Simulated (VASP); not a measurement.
NaAl3O, 5 atoms in the cell. The structure is cubic, space group Pm-3m (No. 221). The conventional cell has a = 4.424 Å, b = 4.424 Å, c = 4.424 Å, α = 90.00°, β = 90.00°, γ = 90.00°. Within 4.1 Å of Na (site symmetry m-3m) lie 12 Al at 3.13 Å and 8 O at 3.83 Å. Within 2.9 Å of Al (site symmetry 4/mmm) lie 2 O at 2.21 Å. O (site symmetry m-3m) has 6 Al at 2.21 Å within 2.9 Å. The cell was generated, and may not be a known phase.

- Program: VASP 6.6.1
- Task: relaxation of cell and atoms
- Functional: PBE
- Potentials or basis: VASP PAW PBE potentials, release 64 (Na_pv, Al, O)
- Cutoff: 600 eV
- k mesh: 8 × 8 × 8
- Occupations: gaussian, width 0.1 eV
- Spin: no spin polarisation
- Dipole correction: no
- Further INCAR settings: ALGO = Normal; EDIFF = 1e-07; IBRION = 2; EDIFFG = -0.01; NSW = 100; ISIF = 3

Potentials or basis: VASP PAW PBE potentials, release 64 (Na_pv, Al, O).

Launch:

```sh
$ cat potpaw_PBE.64/Na_pv/POTCAR potpaw_PBE.64/Al/POTCAR potpaw_PBE.64/O/POTCAR > POTCAR
$ mpirun -np 1 vasp_std > vasp.out
```

Hardware: 1 thread of Intel(R) Xeon(R) Processor (Emerald Rapids), on a shared host.

Task: How long does it take, and how much memory?

Result: It took 90 s on 1 thread of Intel(R) Xeon(R) Processor (Emerald Rapids), on a shared host, peak memory 0.24 GiB. Counts: scf iterations 32, k points 35, ion steps 3.
